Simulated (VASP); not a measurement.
A run of VASP 6.6.1 is set up as follows.

The input POSCAR:

```
Sr2TeS
1.0
    4.5333613764      0.0000000000      0.0000000000
    0.0000000000      4.5333613764      0.0000000000
    0.0000000000      0.0000000000      6.4137235356
S Sr Te
1 2 1
Direct
    0.0000000000      0.0000000000      0.0000000000
    0.0000000000      0.0000000000      0.5000000000
    0.5000000000      0.5000000000      0.0000000000
    0.5000000000      0.5000000000      0.5000000000
```

The input INCAR.step1:

```
SYSTEM = Sr2TeS
  PREC = Accurate
  ENCUT = 550
  ISMEAR = 0
  SIGMA = 0.01
  LREAL = .FALSE.
  LASPH = .TRUE.
  NELM = 120
  NBANDS = 24
  GGA = PE
  ALGO = Normal
  EDIFF = 1E-5
  LWAVE = .TRUE.
  LCHARG = .FALSE.
  GGA_COMPAT = .FALSE.
```

Contents of INCAR.step2:

```
SYSTEM = Sr2TeS
  PREC = Accurate
  ENCUT = 550
  EDIFF = 1E-6
  ISMEAR = 0
  SIGMA = 0.01
  LREAL = .FALSE.
  LASPH = .TRUE.
  NELM = 120
  ALGO = Normal
  ISIF = 2
  LWAVE = .FALSE.
  LCHARG = .FALSE.
  METAGGA = R2SCAN
  LMIXTAU = .TRUE.
  NBANDS = 24
  ISTART = 1
  GGA_COMPAT = .FALSE.
```

The input KPOINTS:

```
Automatic mesh
0
G
  6 6 4
  0 0 0
```

Potentials or basis: VASP PAW PBE potentials, release 64 (S, Sr_sv, Te).

The run is started by

```console
$ cat potpaw_PBE.64/S/POTCAR potpaw_PBE.64/Sr_sv/POTCAR potpaw_PBE.64/Te/POTCAR > POTCAR
$ cp INCAR.step1 INCAR
$ mpirun -np 1 vasp_std > vasp.out
$ cp INCAR.step2 INCAR
$ mpirun -np 1 vasp_std > vasp.out
```

Problem. Estimate the pressure.

Solution. 0.1 GPa.

Problem. Predict the band gap on the k mesh.

Solution. 2.35 eV.

Caveat: the PAW data sets were made with another functional, which shifts forces and pressure a little; spin-orbit coupling is left out, which moves the levels of the heavy elements. A k mesh can miss the band edges.

Time and hardware: the r2SCAN single point behind this (4 atoms in its input) took 9.3 min of wall time on one MPI rank of Intel Xeon 8259CL. The host was shared with other jobs.
